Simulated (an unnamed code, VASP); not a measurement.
I in VASP and in the unnamed code

```
I
1.0
     2.53835   -3.70662    0.00000
     2.53835    3.70662    0.00000
    -1.62087    0.00000    2.38110
I
1
Direct
  0.50000 0.50000 0.50000
```

Alike in both runs: task single point; functional RPBE; k mesh 7 × 7 × 11; occupations gaussian, width 0.02 eV; no spin polarisation.

|  | VASP | unnamed code |
| --- | --- | --- |
| version | VASP 6.6.1 | unnamed code |
| potentials or method | VASP PAW PBE potentials, release 64 (I), cutoff 520 eV | all-electron LAPW, scalar-relativistic |

VASP gave:

```
gap on the k mesh at the Fermi level (eV)                     : none
pressure (GPa)                                                : 2.3
traceless stress, the component that is largest in VASP (GPa) : -0.54
```

Task: Estimate the unnamed code's values.

Result: gap on the k mesh at the Fermi level (eV): none; pressure (GPa): 2.4; traceless stress, the component that is largest in VASP (GPa): -0.65.

VASP's potentials were made for PBE, not for RPBE. A gap of «none» marks a metal or a gap that the smearing closes. The unnamed code ran all-electron here, and VASP with PAW potentials.

Spin-orbit coupling is off throughout.

How long it took:

- unnamed code: 17 s of wall time on 1 thread of an Intel Xeon at 2.7 GHz, started by `dft run input.yaml --threads 1 --pin off --max-ram 3072MiB --backend cpu --events-out ev --progress --plain --runs-dir out`.

Each run was timed once on a host shared with other jobs, which can slow it. A run may also have computed things that aren't shown. The unnamed code was a development build. These times show the scale of the cost.
